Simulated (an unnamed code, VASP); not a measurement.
## Ti in VASP and in the unnamed code

Contents of INCAR:

```
SYSTEM = Ti
PREC = Accurate
ENCUT = 520
EDIFF = 1E-7
ISMEAR = 0
SIGMA = 0.15
LREAL = .False.
LASPH = .True.
NELM = 80
ALGO = Fast
ISIF = 2
LWAVE = .False.
LCHARG = .False.
NBANDS = 12
```

KPOINTS

```
Automatic mesh
0
Gamma
  22 22 22
  0 0 0
```

File POSCAR:

```
Ti
1.0
    0.0000000000      1.9495372347      2.2751099529
    1.9495372347      0.0000000000      2.2751099529
    1.9495372347      1.9495372347      0.0000000000
Ti
1
Direct
    0.0000000000      0.0000000000      0.0000000000
```

Input for the unnamed code:

```yaml
crystal:
  lattice:
    - [0.0, 1.9495372347, 2.2751099529]
    - [1.9495372347, 0.0, 2.2751099529]
    - [1.9495372347, 1.9495372347, 0.0]
  atoms:
    - { symbol: Ti, position: [0.0, 0.0, 0.0] }
basis:
  ecutwfc: 520.0
kpoints:
  mp_grid: { grid: [22, 22, 22] }
hamiltonian:
  xc: lda
  pseudopotentials: { kind: paw, paw: { folder: soft_1 } }
scf:
  occupations: { method: gaussian, width: 0.15 }
output:
  forces: true
  stress: true
  eigenvalues: true
  write_density: true
  write_potential: true
  elf: true
  volumetric_format: npy
```

Alike in both runs: task single point; functional LDA; k mesh 22 × 22 × 22; occupations gaussian, width 0.15 eV; no spin polarisation.

|  | VASP | unnamed code |
| --- | --- | --- |
| version | VASP 6.6.1 | unnamed code |
| potentials or method | VASP PAW LDA potentials, release 64 (Ti_sv) | scalar-relativistic, plane waves, PAW |
| plane-wave cutoff (eV) | 520 | 520 |
| valence electrons in the cell | 12 | 12 |

VASP gave:

* gap on the k mesh at the Fermi level (eV): none
* pressure (GPa): -8.6
* traceless stress, the component that is largest in VASP (GPa): -2.68

Q: Which values does the unnamed code return?

A: gap on the k mesh at the Fermi level (eV): none; pressure (GPa): -8.5; traceless stress, the component that is largest in VASP (GPa): -2.68.

The unnamed code warns that its potentials were made for another functional, while VASP's fit it. LDA's correlation is that of Perdew and Zunger in VASP and of Perdew and Wang (1992) in the unnamed code. A gap of «none» marks a metal or a gap that the smearing closes.

Time and hardware:

|  | VASP | unnamed code |
| --- | --- | --- |
| wall time | not given | 5.7 s |
| run on | 1 core | 1 thread |
| processor | Intel Xeon Platinum 8559C (Emerald Rapids) | AMD EPYC 9R45 (Zen 5) |
| launch command | `mpirun -np 1 vasp_std > vasp.out` | `dft run input.yaml --threads 1 --pin off --max-ram 2048MiB --backend cpu --events-out ev --progress --plain --runs-dir out` |

Each run was timed once on a host shared with other jobs, which can slow it. A run may also have computed things that aren't shown. The unnamed code was a development build.
